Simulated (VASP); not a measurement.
# F (I4/mmm) in VASP: a series of runs

Runs on F. Level: PBE. Tasks: electric field gradients.

All numbers are computed with VASP 6.6.1; they aren't measurements. Logs are shortened: lines on timing, memory, paths and dates and some standing lists are left out, and cuts for length are marked.

**1. The cell of the first run**

It takes space group I4/mmm (No. 139, tetragonal). The conventional cell has a = 2.640 Å, b = 2.640 Å, c = 2.722 Å, α = 90.00°, β = 90.00°, γ = 90.00°. Within 3.1 Å of F (site symmetry 4/mmm) lie 14 F at 2.31 to 2.72 Å.

**2. Electric field gradients, PBE (x and y stretched by -3 %, z held)**

File INCAR:

```
ALGO = Normal
EDIFF = 1E-8
ENCUT = 520
GGA = PE
GGA_COMPAT = False
ISIF = 2
ISMEAR = -1
LASPH = True
LCHARG = False
LEFG = True
LREAL = False
LWAVE = False
NBANDS = 10
NELM = 120
PREC = Accurate
SIGMA = 0.05
```

File KPOINTS:

```
k-points
0
Gamma
  18 18 18
```

File POSCAR:

```
F
1.0
   -1.3199887533      1.3199887533      1.3608131478
    1.3199887533     -1.3199887533      1.3608131478
    1.3199887533      1.3199887533     -1.3608131478
F
1
Direct
    0.0000000000      0.0000000000      0.0000000000
```

Potentials or basis: VASP PAW PBE potentials, release 64 (F).

Launch:

```console
cat potpaw_PBE.64/F/POTCAR > POTCAR
mpirun -np 1 vasp_std > vasp.out
```

OUTCAR:

```text
EDIFF = 1E-8
   ENCUT = 520
   GGA = PE
   ISIF = 2
   ISMEAR = -1
   LASPH = True
   LREAL = False
   NELM = 120
   PREC = Accurate

 ion  position               nearest neighbor table
   1  0.000  0.000  0.000-

  LATTYP: Found a body centered tetragonal cell.
 ALAT       =     2.6399775066
 C/A-ratio  =     1.0309278351

  Lattice vectors:

 A1 = (  -1.3199887533,   1.3199887533,   1.3608131478)
 A2 = (   1.3199887533,  -1.3199887533,   1.3608131478)
 A3 = (   1.3199887533,   1.3199887533,  -1.3608131478)

Analysis of symmetry for initial positions (statically):
=====================================================================
 Subroutine PRICEL returns:
 Original cell was already a primitive cell.

 Routine SETGRP: Setting up the symmetry group for a
 body centered tetragonal supercell.

 Subroutine GETGRP returns: Found 16 space group operations
 (whereof 16 operations were pure point group operations)
 out of a pool of 16 trial point group operations.

The static configuration has the point symmetry D_4h.

Analysis of symmetry for dynamics (positions and initial velocities):
=====================================================================
 Subroutine PRICEL returns:
 Original cell was already a primitive cell.

 Routine SETGRP: Setting up the symmetry group for a
 body centered tetragonal supercell.

 Subroutine GETGRP returns: Found 16 space group operations
 (whereof 16 operations were pure point group operations)
 out of a pool of 16 trial point group operations.

The dynamic configuration has the point symmetry D_4h.

 Subroutine INISYM returns: Found 16 space group operations
 (whereof 16 operations are pure point group operations),
 and found     1 'primitive' translations

----------------------------------------------------------------------------------------

                                     Primitive cell

  volume of cell :       9.4842

  direct lattice vectors                    reciprocal lattice vectors
    -1.319988753  1.319988753  1.360813148     0.000000000  0.378791106  0.367427373
     1.319988753 -1.319988753  1.360813148     0.378791106  0.000000000  0.367427373
     1.319988753  1.319988753 -1.360813148     0.378791106  0.378791106  0.000000000

  length of vectors
     2.310098059  2.310098059  2.310098059     0.527717326  0.527717326  0.535691520

  position of ions in fractional coordinates (direct lattice)
     0.000000000  0.000000000  0.000000000

  ion indices of the primitive-cell ions
   primitive index   ion index
                 1           1

----------------------------------------------------------------------------------------

 KPOINTS: k-points

Automatic generation of k-mesh.
 Grid dimensions read from file:
 generate k-points for:   18   18   18

 Generating k-lattice:

  Cartesian coordinates                     Fractional coordinates (reciprocal lattice)
     0.000000000  0.021043950  0.020412632     0.055555556 -0.000000000  0.000000000
     0.021043950  0.000000000  0.020412632    -0.000000000  0.055555556  0.000000000
     0.021043950  0.021043950  0.000000000     0.000000000  0.000000000  0.055555556

  Length of vectors
     0.029317629  0.029317629  0.029760640

  Shift w.r.t. Gamma in fractional coordinates (k-lattice)
     0.000000000  0.000000000  0.000000000

 Subroutine IBZKPT returns following result:
 ===========================================

 Found    480 irreducible k-points:

 Following reciprocal coordinates:
            Coordinates               Weight
  0.000000  0.000000  0.000000      1.000000
  0.055556  0.000000  0.000000      8.000000
  0.111111  0.000000  0.000000      8.000000
  0.166667  0.000000  0.000000      8.000000
  0.222222  0.000000  0.000000      8.000000
  0.277778  0.000000  0.000000      8.000000
[... 16 lines left out ...]
 -0.277778  0.055556 -0.000000     16.000000
 -0.222222  0.055556  0.000000     16.000000
 [... further k-points ...]
   k-points           NKPTS =    480   k-points in BZ     NKDIM =    480   number of bands    NBANDS=     10
   number of dos      NEDOS =    301   number of ions     NIONS =      1
   total plane-waves  NPLWV =   5832
   dimension x,y,z NGX =    18 NGY =   18 NGZ =   18
   dimension x,y,z NGXF=    36 NGYF=   36 NGZF=   36
   ions per type =               1
   NGX,Y,Z   is equivalent  to a cutoff of  12.95, 12.95, 12.95 a.u.
   NGXF,Y,Z  is equivalent  to a cutoff of  25.91, 25.91, 25.91 a.u.
 SYSTEM =  unknown system
   PREC   = accura    normal or accurate (medium, high low for compatibility)
   ISTART =      0    job   : 0-new  1-cont  2-samecut
   ICHARG =      2    charge: 1-file 2-atom 10-const
   ISPIN  =      1    spin polarized calculation?
   LNONCOLLINEAR =      F non collinear calculations
   LSORBIT =      F    spin-orbit coupling
   LASPH  =      T    aspherical Exc in radial PAW
   ENCUT  =  520.0 eV  38.22 Ry    6.18 a.u.   4.30  4.30  4.30*2*pi/ulx,y,z
   NELM   =    120;   NELMIN=  2; NELMDL= -5     # of ELM steps
   EDIFF  = 0.1E-07   stopping-criterion for ELM
   LREAL  =      F    real-space projection
   EDIFFG = 0.1E-06   stopping-criterion for IOM
   NSW    =      0    number of steps for IOM
   IBRION =     -1    ionic relax: 0-MD 1-quasi-New 2-CG
   NFREE  =      0    steps in history (QN), initial steepest desc. (CG)
   ISIF   =      2    stress and relaxation
   ISYM   =      2    0-nonsym 1-usesym 2-fastsym
   POTIM  = 0.5000    time-step for ionic-motion
   TEBEG  =    0.0;   TEEND  =   0.0 temperature during run
   PSTRESS=    0.0 pullay stress
   NELECT =       7.0000    total number of electrons
   NUPDOWN=      -1.0000    fix difference up-down
   EMIN   =  10.00;   EMAX   =-10.00  energy-range for DOS
   EFERMI =   0.00;   METHOD = LEGACY
   ISMEAR =    -1;   SIGMA  =   0.05  broadening in eV -4-tet -1-fermi 0-gaus
   EFERMI_NEDOS =   21; number of points for ismear=-14 and -15
   IALGO  =     38    algorithm
   IMIX   =      4    mixing-type and parameters
     AMIX     =   0.40;   BMIX     =  1.00
     AMIX_MAG =   1.60;   BMIX_MAG =  1.00
  volume/ion in A,a.u.               =       9.48        64.00
  Fermi-wavevector in a.u.,A,eV,Ry     =   1.479476  2.795804 29.781093  2.188849
  Thomas-Fermi vector in A             =   2.593629
   LORBIT       =      0    0 simple, 1 ext, 2 COOP (PROOUT), +10 PAW based schemes
   GGA     = PE    functional components
   LHFCALC =     F    Hartree Fock is set to
   AEXX    =    0.0000 exact exchange contribution
   IVDW    =     0    specifies the selected vdW correction
   LEPSILON=     F    determine dielectric tensor
   LRPA    =     F    only Hartree local field effects (RPA)
 non-spin polarized calculation
  energy-cutoff  :      520.00
  volume of cell :        9.48
 maximum number of plane-waves:       264
 NGX is ok and might be reduce to    18
   NGX =  9   NGY =  9   NGZ =  9

 number of electron       6.9999990 magnetization

 Free energy of the ion-electron system (eV)
  ---------------------------------------------------
  ext. energy  EPLUGINS =         0.00000000
  ---------------------------------------------------
  free energy    TOTEN  =        -0.81603072 eV

  energy without entropy =       -0.79340824  energy(sigma->0) =       -0.80471948

 E-fermi :  -2.8154     XC(G=0): -10.6625

 val. band max:       -2.8156128519   @ k =   0.3889   0.2222   0.0000
 cond. band min:      -2.8145168136   @ k =  -0.3889   0.5000   0.0556
 fundamental gap:      0.0010960382
 Fermi energy:        -2.8154198669

 k-point     1 :       0.0000    0.0000    0.0000
  band No.  band energies     occupation
      1     -24.9717      2.00000
      2      -2.3429      0.00016
      3      -2.3158      0.00009
      4      -2.3158      0.00009
      5      11.4479      0.00000
      6      34.0390      0.00000
      7      34.0390      0.00000
      8      35.1048      0.00000
      9      37.0368      0.00000
     10      38.2032      0.00000

 k-point     2 :       0.0556    0.0000    0.0000
  band No.  band energies     occupation
      1     -24.9222      2.00000
      2      -2.4971      0.00343
      3      -2.3509      0.00018
      4      -2.3321      0.00013
      5      11.6376      0.00000
      6      33.1369      0.00000
      7      33.6477      0.00000
      8      34.9485      0.00000
      9      36.0646      0.00000
     10      37.2410      0.00000
[... 274 lines left out ...]
 k-point    24 :      -0.2222    0.0556    0.0000
  band No.  band energies     occupation
      1     -24.3719      2.00000
      2      -4.1011      2.00000
      3      -2.6970      0.17129
      4      -2.4215      0.00076
      5      13.5365      0.00000
      6      27.0108      0.00000
      7      29.7293      0.00000
      8      34.8885      0.00000
      9      36.6116      0.00000
     10      37.4644      0.00000

 [... further k-points ...]

------------------------ aborting loop because EDIFF is reached ----------------------------------------

  FORCE on cell =-STRESS in cart. coord.  units (eV):
  Direction    XX          YY          ZZ          XY          YZ          ZX
  --------------------------------------------------------------------------------------
  -------------------------------------------------------------------------------------
  Total        0.2024171      0.2024171      0.1397205      0.0000000     -0.0000000      0.0000000
  in kB       34.1946964     34.1946964     23.6032396      0.0000000     -0.0000000      0.0000000
  external PRESSURE =      30.6642108 kB  Pullay stress =       0.0000000 kB

 VOLUME and BASIS-vectors are now :
 -----------------------------------------------------------------------------
  energy-cutoff  :      520.00
  volume of cell :        9.48
      direct lattice vectors                 reciprocal lattice vectors
    -1.319988753  1.319988753  1.360813148     0.000000000  0.378791106  0.367427373
     1.319988753 -1.319988753  1.360813148     0.378791106  0.000000000  0.367427373
     1.319988753  1.319988753 -1.360813148     0.378791106  0.378791106  0.000000000

 POSITION                                       TOTAL-FORCE (eV/Angst)
 -----------------------------------------------------------------------------------
      0.00000      0.00000      0.00000         0.000000      0.000000     -0.000000
 -----------------------------------------------------------------------------------
    total drift:                                0.000000      0.000000      0.000000

  FREE ENERGIE OF THE ION-ELECTRON SYSTEM (eV)
  ---------------------------------------------------
  free  energy   TOTEN  =        -0.8160307196 eV

  energy  without entropy=       -0.7934082437  energy(sigma->0) =       -0.80471948

 Electric field gradients (V/A^2)
---------------------------------------------------------------------
 ion       V_xx      V_yy      V_zz      V_xy      V_xz      V_yz
---------------------------------------------------------------------
   1      -4.535    -4.535     9.069     0.004     0.004     0.004
---------------------------------------------------------------------

 Electric field gradients after diagonalization (V/A^2)
 (convention: |V_zz| > |V_xx| > |V_yy|)
----------------------------------------------------------------------
 ion       V_xx      V_yy      V_zz     asymmetry (V_yy - V_xx)/ V_zz
----------------------------------------------------------------------
   1      -4.539    -4.530     9.069       0.001
----------------------------------------------------------------------

           NMR quadrupolar parameters

 Cq : quadrupolar parameter    Cq=e*Q*V_zz/h
 eta: asymmetry parameters     (V_yy - V_xx)/ V_zz
 Q  : nuclear electric quadrupole moment in mb (millibarn)
----------------------------------------------------------------------
 ion       Cq(MHz)       eta       Q (mb)
----------------------------------------------------------------------
   1       0.022       0.001       1.000
----------------------------------------------------------------------
```

It took 36 s on 1 thread of Intel Xeon (Emerald Rapids), shared host; peak memory 0.14 GiB.

What came out:

* Free energy: -0.8160 eV
* Pressure: 3.1 GPa
* Band gap on the k mesh: zero (an odd number of electrons rules out a gap without spin polarisation)
* Largest electric field gradient by atom: F +9.1 V/Å²

Levels at points of the mesh, in eV from the Fermi level:
| k point | band 1 | band 2 | band 3 | band 4 | band 5 | band 6 | band 7 | band 8 |
| --- | --- | --- | --- | --- | --- | --- | --- | --- |
| (0.00, 0.00, 0.00) | -22.16 | 0.47 | 0.50 | 0.50 | 14.26 | 36.85 | 36.85 | 37.92 |
| (0.50, 0.00, 0.00) | -20.23 | -4.32 | -0.58 | 0.36 | 20.34 | 23.13 | 29.43 | 37.27 |
| (0.50, 0.50, 0.00) | -20.17 | -4.25 | -0.71 | 0.26 | 20.09 | 23.50 | 28.51 | 36.99 |
| (0.50, 0.50, 0.50) | -19.16 | -2.38 | -2.09 | -2.09 | 20.22 | 20.83 | 32.24 | 33.25 |

Electric field gradients, principal values (V/Å²):
```tsv
atom	least	middle	greatest (by size)
1 F	-4.530	-4.539	9.069
```

Caveat: the cell differs from its parent crystal (x and y stretched by -3 %, z held); the cell stands under pressure; the nearest neighbours stand farther apart than a usual bond; without QUAD_EFG the Cq values of the log hold for a quadrupole moment of 1 mb, not for the nuclei; an odd number of electrons without spin polarisation forces a metal; a magnetic or distorted state may lie lower.

**3. Electric field gradients, PBE (x and y stretched by -3 %, z held)**

File INCAR:

```
SYSTEM = F
PREC = Accurate ; ENCUT = 520
EDIFF = 1E-8 ; ISMEAR = -1
SIGMA = 0.05 ; LREAL = .FALSE.
LASPH = .TRUE. ; NELM = 120
ALGO = Normal ; ISIF = 2
LWAVE = .FALSE. ; LCHARG = .FALSE.
GGA = PE ; LEFG = .TRUE.
NBANDS = 10 ; GGA_COMPAT = .FALSE.
```

File KPOINTS:

```
Automatic mesh
0
G
  18 18 18
  0 0 0
```

POSCAR is that of step 2.

Potentials or basis: VASP PAW PBE potentials, release 64 (F).

Launch:

```console
cat potpaw_PBE.64/F/POTCAR > POTCAR
mpirun -np 1 vasp_std > vasp.out
```

OUTCAR:

```text
SYSTEM = F
   PREC = Accurate
   ENCUT = 520
   EDIFF = 1E-8
   ISMEAR = -1
   LREAL = .FALSE.
   LASPH = .TRUE.
   NELM = 120
   ISIF = 2
   GGA = PE

 ion  position               nearest neighbor table
   1  0.000  0.000  0.000-

  LATTYP: Found a body centered tetragonal cell.
 ALAT       =     2.6399775066
 C/A-ratio  =     1.0309278351

  Lattice vectors:

 A1 = (  -1.3199887533,   1.3199887533,   1.3608131478)
 A2 = (   1.3199887533,  -1.3199887533,   1.3608131478)
 A3 = (   1.3199887533,   1.3199887533,  -1.3608131478)

Analysis of symmetry for initial positions (statically):
=====================================================================
 Subroutine PRICEL returns:
 Original cell was already a primitive cell.

 Routine SETGRP: Setting up the symmetry group for a
[... 495 lines left out ...]
  external PRESSURE =      30.6642108 kB  Pullay stress =       0.0000000 kB

 VOLUME and BASIS-vectors are now :
 -----------------------------------------------------------------------------
  energy-cutoff  :      520.00
  volume of cell :        9.48
      direct lattice vectors                 reciprocal lattice vectors
    -1.319988753  1.319988753  1.360813148     0.000000000  0.378791106  0.367427373
     1.319988753 -1.319988753  1.360813148     0.378791106  0.000000000  0.367427373
     1.319988753  1.319988753 -1.360813148     0.378791106  0.378791106  0.000000000

 POSITION                                       TOTAL-FORCE (eV/Angst)
 -----------------------------------------------------------------------------------
      0.00000      0.00000      0.00000         0.000000      0.000000     -0.000000
 -----------------------------------------------------------------------------------
    total drift:                                0.000000      0.000000      0.000000

  FREE ENERGIE OF THE ION-ELECTRON SYSTEM (eV)
  ---------------------------------------------------
  free  energy   TOTEN  =        -0.8160307196 eV

  energy  without entropy=       -0.7934082437  energy(sigma->0) =       -0.80471948

 Electric field gradients (V/A^2)
---------------------------------------------------------------------
 ion       V_xx      V_yy      V_zz      V_xy      V_xz      V_yz
---------------------------------------------------------------------
   1      -4.535    -4.535     9.069     0.004     0.004     0.004
---------------------------------------------------------------------

 Electric field gradients after diagonalization (V/A^2)
 (convention: |V_zz| > |V_xx| > |V_yy|)
----------------------------------------------------------------------
 ion       V_xx      V_yy      V_zz     asymmetry (V_yy - V_xx)/ V_zz
----------------------------------------------------------------------
   1      -4.539    -4.530     9.069       0.001
----------------------------------------------------------------------

           NMR quadrupolar parameters

 Cq : quadrupolar parameter    Cq=e*Q*V_zz/h
 eta: asymmetry parameters     (V_yy - V_xx)/ V_zz
 Q  : nuclear electric quadrupole moment in mb (millibarn)
----------------------------------------------------------------------
 ion       Cq(MHz)       eta       Q (mb)
----------------------------------------------------------------------
   1       0.022       0.001       1.000
----------------------------------------------------------------------
```

stdout:

```text
POSCAR found type information on POSCAR F
 POSCAR found :  1 types and       1 ions
 scaLAPACK will be used
 LDA part: xc-table for (Slater+PW92), standard interpolation
 POSCAR, INCAR and KPOINTS ok, starting setup
 FFT: planning ... GRIDC
 FFT: planning ... GRID_SOFT
 FFT: planning ... GRID
 WAVECAR not read
 entering main loop
ion   1
```

Wall time 29 s (1 thread of Intel Xeon (Emerald Rapids), shared host); peak memory 0.14 GiB.

Results:

```
Free energy                             : -0.8160 eV
Pressure                                : 3.1 GPa
Band gap on the k mesh                  : zero (an odd number of electrons rules out a gap without spin polarisation)
Largest electric field gradient by atom : F +9.1 V/Å²
```

Electric field gradients, principal values (V/Å²):
```csv
atom,least,middle,greatest (by size)
1 F,-4.530,-4.539,9.069
```

Caveat: the cell differs from its parent crystal (x and y stretched by -3 %, z held); the cell stands under pressure; the nearest neighbours stand farther apart than a usual bond; without QUAD_EFG the Cq values of the log hold for a quadrupole moment of 1 mb, not for the nuclei; an odd number of electrons without spin polarisation forces a metal; a magnetic or distorted state may lie lower.
